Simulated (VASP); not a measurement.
Here is a VASP 6.6.1 calculation.

File INCAR:

```
PREC     = Accurate       # precision mode
ENCUT    = 520            # plane-wave cutoff, eV
EDIFF    = 1E-6           # SCF threshold, eV
ISMEAR   = 0              # smearing method
SIGMA    = 0.15           # smearing width, eV
LREAL    = F              # projectors in reciprocal space
LASPH    = T              # aspherical terms in the spheres
NELM     = 100            # most SCF steps
ALGO     = Normal         # electronic algorithm
ISIF     = 2              # what is computed and relaxed
LWAVE    = F              # write WAVECAR
LCHARG   = T              # write CHGCAR
GGA      = PE             # functional
LELF     = T              # ELF
LVHAR    = T            
NBANDS   = 12             # bands
```

The input KPOINTS:

```
Automatic mesh
0
Gamma
  20 20 20
```

The input POSCAR:

```
Ag
1.0
    0.0000000000      2.0431000000      2.0124535000
    2.0431000000      0.0000000000      2.0124535000
    2.0431000000      2.0431000000      0.0000000000
Ag
1
Direct
    0.0000000000      0.0000000000      0.0000000000
```

Potentials or basis: VASP PAW PBE potentials, release 64 (Ag).

Command:

```sh
$ cat potpaw_PBE.64/Ag/POTCAR > POTCAR
$ mpirun -np 1 vasp_std > vasp.out
```

What does it give for the band gap on the k mesh?

Zero (an odd number of electrons rules out a gap without spin polarisation).

Predict the pressure.

6.3 GPa.

Stress tensor (GPa, compression positive):
```
6.15 0.00 0.00
0.00 6.15 0.00
0.00 0.00 6.74
```

Caveat: the cell differs from its parent crystal (strain +0.000 along x and y, -0.015 along z); the cell stands under pressure.

Cost: the PBE single point behind this took 67 s of wall time on one MPI rank of Intel Xeon Platinum 8488C (Sapphire Rapids). The host was shared with other jobs, which can slow a run.
